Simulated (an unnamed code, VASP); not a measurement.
One calculation of PtS2, two programs

The input INCAR:

```
ALGO     = Normal         # electronic algorithm
EDIFF    = 1E-6           # SCF threshold, eV
ENCUT    = 570            # plane-wave cutoff, eV
GGA      = PE             # functional
GGA_COMPAT= F            
ISIF     = 2              # what is computed and relaxed
ISMEAR   = -1             # smearing method
LASPH    = T              # aspherical terms in the spheres
LCHARG   = F              # write CHGCAR
LREAL    = F              # projectors in reciprocal space
LWAVE    = F              # write WAVECAR
NBANDS   = 22             # bands
NELM     = 120            # most SCF steps
PREC     = Accurate       # precision mode
SIGMA    = 0.02           # smearing width, eV
```

KPOINTS

```
k-points
0
Gamma
  12 12 6
```

Contents of POSCAR:

```
PtS2
1.0
    3.5526240946      0.0000000000      0.0000000000
   -1.7763120473      3.0766627160      0.0000000000
    0.0000000000      0.0000000000      5.1228306135
Pt S
1 2
Direct
    0.0000000000      0.0000000000      0.0000000000
    0.3333333333      0.6666666667      0.2392542175
    0.6666666667      0.3333333333      0.7607457825
```

Input for the unnamed code:

```yaml
crystal:
  lattice:
    - [3.5526240946, 0.0, 0.0]
    - [-1.7763120473, 3.076662716, 0.0]
    - [0.0, 0.0, 5.1228306135]
  atoms:
    - { symbol: Pt, position: [0.0, 0.0, 0.0] }
    - { symbol: S, position: [0.3333333333, 0.6666666667, 0.2392542175] }
    - { symbol: S, position: [0.6666666667, 0.3333333333, 0.7607457825] }
kpoints:
  mp_grid: { grid: [12, 12, 6] }
  band_path:
    path:
      - [0.0, 0.0, 0.0]
      - [0.5, 0.0, 0.0]
      - [0.3333333333, 0.3333333333, 0.0]
      - [0.0, 0.0, 0.5]
      - [0.5, 0.0, 0.5]
      - [0.3333333333, 0.3333333333, 0.5]
      - [0.0, 0.25, 0.3333333333]
      - [0.0, 0.169271, 0.1875]
      - [0.0, 0.28125, 0.299479]
    npoints: 1
hamiltonian:
  xc: pbe
scf:
  occupations: { method: fermi_dirac, width: 0.02 }
  n_extra_bands: 4
output:
  forces: true
  stress: true
  eigenvalues: true
```

Alike in both runs: task single point; functional PBE; k mesh 12 × 12 × 6; occupations fermi-dirac, width 0.02 eV; no spin polarisation.

|  | VASP | unnamed code |
| --- | --- | --- |
| version | VASP 6.6.1 | unnamed code |
| potentials or method | VASP PAW PBE potentials, release 64 (Pt_sv_GW, S) | plane waves, PAW |
| plane-wave cutoff (eV) | 570 | 420 |
| valence electrons in the cell | 30 | 30 |

|  | VASP | unnamed code | unnamed code less VASP |
| --- | --- | --- | --- |
| pressure (GPa) | 2.9 | 3.6 | +0.76 |
| traceless stress, the component that is largest in VASP (GPa) | -0.93 | -1.02 | -0.095 |
| rms of the force components (eV/Å) | 0.019 | 0.031 | +0.0122 |

Atom by atom the forces differ by 0.012 eV/Å (rms over components). The functional is the same, so the differences come from potentials, cutoffs and numerics.

Neither program's run includes spin-orbit coupling.

How long it took:

|  | unnamed code | VASP |
| --- | --- | --- |
| wall time | 1.9 s | not given |
| run on | 4 threads | 1 core |
| processor | Intel Xeon Platinum 8488C (Sapphire Rapids) | AMD EPYC 9R45 (Zen 5) |
| launch command | `dft run input.yaml --threads 4 --pin off --max-ram 5529MiB --backend cpu --events-out ev --progress --plain --runs-dir out` | `mpirun -np 1 vasp_std > vasp.out` |

Each run was timed once on a host shared with other jobs, which can slow it. A run may also have computed things that aren't shown. The unnamed code was a development build.
